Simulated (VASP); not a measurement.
Input of a VASP 6.6.1 run:

File INCAR:

```
PREC = Accurate
ENCUT = 520
EDIFF = 1E-7
ISMEAR = 0
SIGMA = 0.2
LREAL = False
LASPH = True
NELM = 100
ALGO = Normal
ISIF = 2
LWAVE = False
LCHARG = False
GGA = PE
NBANDS = 26
```

File KPOINTS:

```
Automatic mesh
0
Gamma
  6 6 6
```

File POSCAR:

```
BP
1.0
    1.6018598483      2.7867355196     -2.7819142287
   -1.6018598483      2.7867355196      2.7819142287
    4.8055795449     -2.7867355196      2.7819142287
B P
4 4
Direct
    0.2857793485      0.4142736619      0.3761647711
    0.7857793485      0.4142736619      0.8761647711
    0.9618911092      0.0903854226      0.3761647711
    0.4618911092      0.0903854226      0.8761647711
    0.2456185699      0.4098574159      0.0547462820
    0.7456185699      0.4098574159      0.5547462820
    0.6448888661      0.8091277121      0.0547462820
    0.1448888661      0.8091277121      0.5547462820
```

Potentials or basis: VASP PAW PBE potentials, release 64 (B, P).

Launch:

```bash
$ cat potpaw_PBE.64/B/POTCAR potpaw_PBE.64/P/POTCAR > POTCAR
$ mpirun -np 1 vasp_std > vasp.out
```

Task: What does it give for the pressure?

Result: -0.2 GPa.

Task: What does it give for the band gap on the k mesh?

Result: 0.23 eV.

Task: Estimate the largest force.

Result: 0.026 eV/Å.

Stress tensor (GPa, compression positive):
```
-0.19  0.00  0.00
 0.00 -0.29  0.00
 0.00  0.00 -0.19
```

A k mesh can miss the band edges.

The PBE single point behind this (8 atoms in its input) took 2.3 min on one MPI rank of Intel Xeon Platinum 8259CL (Skylake/Cascade Lake). The host was shared, so the time is rough.
